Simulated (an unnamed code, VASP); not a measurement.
# One calculation of Ta, two programs

INCAR

```
SYSTEM = Ta
ALGO     = Normal         ! electronic algorithm
EDIFF    = 1E-6           ! SCF threshold, eV
ENCUT    = 520            ! plane-wave cutoff, eV
GGA      = RE             ! functional
ISIF     = 2              ! what is computed and relaxed
ISMEAR   = -1             ! smearing method
LASPH    = .True.         ! aspherical terms in the spheres
LCHARG   = .True.         ! write CHGCAR
LELF     = .True.         ! ELF
LREAL    = .False.        ! projectors in reciprocal space
LVHAR    = .True.       
LWAVE    = .False.        ! write WAVECAR
NBANDS   = 30             ! bands
NELM     = 80             ! most SCF steps
PREC     = Accurate       ! precision mode
SIGMA    = 0.1            ! smearing width, eV
```

File KPOINTS:

```
k-points
0
Gamma
  14 14 4
  0 0 0
```

POSCAR

```
Ta
1.0
    2.9540257756      0.0000000000      0.0000000000
   -1.4770128878      2.5582613651      0.0000000000
    0.0000000000      0.0000000000     10.0745905663
Ta
4
Direct
    1.0000000000      1.0000000000      1.0000000000
    1.0000000000      1.0000000000      0.5000000000
    0.3333333333      0.6666666667      0.2500000000
    0.6666666667      0.3333333333      0.7500000000
```

Input for the unnamed code:

```yaml
crystal:
  lattice:
    - [2.9540257756, 0.0, 0.0]
    - [-1.4770128878, 2.5582613651, 0.0]
    - [0.0, 0.0, 10.0745905663]
  atoms:
    - { symbol: Ta, position: [1.0, 1.0, 1.0] }
    - { symbol: Ta, position: [1.0, 1.0, 0.5] }
    - { symbol: Ta, position: [0.3333333333, 0.6666666667, 0.25] }
    - { symbol: Ta, position: [0.6666666667, 0.3333333333, 0.75] }
hamiltonian:
  xc: revpbe
  pseudopotentials:
    kind: paw
    paw:
      Ta: "pseudopotentials/Ta.paw"
basis:
  ecutwfc: 420
  fft_grid_basis: typed
kpoints:
  mp_grid: { grid: [14, 14, 4], shift: [0, 0, 0] }
magnetization:
  spin_polarized: false
scf:
  occupations: { method: fermi_dirac, width: 0.1 }
  lower_state_search: "off"
output:
  stress: true
  write_density: true
  write_potential: true
  elf: true
  volumetric_format: npy
```

Alike in both runs: task single point; functional revPBE; k mesh 14 × 14 × 4; occupations fermi-dirac, width 0.1 eV; no spin polarisation.

```csv
,VASP,unnamed code
version,VASP 6.6.1,unnamed code
potentials or method,"VASP PAW PBE potentials, release 64 (Ta_pv)","plane waves (420 eV) with PAW, scalar-relativistic"
plane-wave cutoff (eV),520,420
valence electrons in the cell,44,52
```

```tsv
	VASP	unnamed code	unnamed code less VASP
pressure (GPa)	0.0	0.0	0.00
traceless stress, the component that is largest in VASP (GPa)	-0.09	-0.10	-0.015
```

VASP's potentials were made for PBE, not for revPBE. With one functional, cell and mesh, what is left measures potentials, basis and numerics. VASP's potentials hold 44 valence electrons a cell and the unnamed code's 52, so a difference there can come from the potentials and not from the codes.

Spin-orbit coupling is off throughout.
